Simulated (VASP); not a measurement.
Input of a VASP 6.6.1 run:

The input INCAR:

```
PREC     = Accurate       # precision mode
ENCUT    = 520            # plane-wave cutoff, eV
EDIFF    = 1E-6           # SCF threshold, eV
ISMEAR   = 0              # smearing method
SIGMA    = 0.1            # smearing width, eV
LREAL    = F              # projectors in reciprocal space
LASPH    = T              # aspherical terms in the spheres
NELM     = 60             # most SCF steps
ALGO     = Fast           # electronic algorithm
ISIF     = 2              # what is computed and relaxed
LWAVE    = F              # write WAVECAR
LCHARG   = T              # write CHGCAR
GGA      = PE             # functional
LELF     = T              # ELF
LVHAR    = T            
NBANDS   = 43             # bands
```

KPOINTS

```
Automatic mesh
0
Gamma
  14 14 14
```

POSCAR

```
Mo3W2
1.0
    0.0000000000      2.2432968989     11.2056348339
    1.5851125721      0.0000000000     11.2056348339
    1.5851125721      2.2432968989      0.0000000000
Mo W
3 2
Direct
    0.9004915664      0.9004915664      0.0995084336
    0.5000000000      0.5000000000      0.5000000000
    0.0995084336      0.0995084336      0.9004915664
    0.6996602127      0.6996602127      0.3003397873
    0.3003397873      0.3003397873      0.6996602127
```

Potentials or basis: VASP PAW PBE potentials, release 64 (Mo_sv, W_sv).

The run is started by

```console
$ cat potpaw_PBE.64/Mo_sv/POTCAR potpaw_PBE.64/W_sv/POTCAR > POTCAR
$ mpirun -np 1 vasp_std > vasp.out
```

Question: What does it give for the band gap on the k mesh?

Answer: Zero (bands 35 and 36 overlap by 2.59 eV).

Question: Estimate the largest force.

Answer: 0.004 eV/Å.

Question: Predict the pressure.

Answer: 0.5 GPa.

Forces on the atoms (eV/Å):
```
Mo   0.000  0.000  0.004
Mo   0.000  0.000  0.000
Mo   0.000  0.000 -0.004
W    0.000  0.000 -0.002
W    0.000  0.000  0.002
```

Caveat: spin-orbit coupling is left out, which moves the levels of the heavy elements.

Cost: the PBE single point behind this (5 atoms in its input) took 2.7 h of wall time on one MPI rank of virtual AMD Turin. The host was shared, so the time is rough.
